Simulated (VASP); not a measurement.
Here is a VASP 6.6.1 calculation.

INCAR

```
ALGO = Fast
EDIFF = 1E-6
ENCUT = 520
GGA = PS
ISIF = 2
ISMEAR = 0
LASPH = True
LCHARG = False
LREAL = False
LWAVE = False
NBANDS = 12
NELM = 60
PREC = Accurate
SIGMA = 0.15
```

File KPOINTS:

```
k-points
0
Gamma
  18 18 18
```

POSCAR

```
Zr
1.0
    0.0000000000      2.2550000000      2.0746000000
    2.2550000000      0.0000000000      2.0746000000
    2.2550000000      2.2550000000      0.0000000000
Zr
1
Direct
    0.0000000000      0.0000000000      0.0000000000
```

Potentials or basis: VASP PAW PBE potentials, release 64 (Zr_sv).

Run with:

```sh
$ cat potpaw_PBE.64/Zr_sv/POTCAR > POTCAR
$ mpirun -np 1 vasp_std > vasp.out
```

Task: Estimate the band gap on the k mesh.

Result: Zero (bands 6 and 7 overlap by 1.56 eV).

Task: Predict the pressure.

Result: 5.4 GPa.

Stress tensor (GPa, compression positive):
```
4.80 0.00 0.00
0.00 4.80 0.00
0.00 0.00 6.70
```

Caveat: the cell differs from its parent crystal (strain +0.000 along x and y, -0.080 along z); the cell stands under pressure; the PAW data sets were made with another functional, which shifts forces and pressure a little.

The PBEsol single point behind this took 79 s on one MPI rank of Intel Xeon 6975P-C (Granite Rapids). The host was shared with other jobs, which can slow a run.
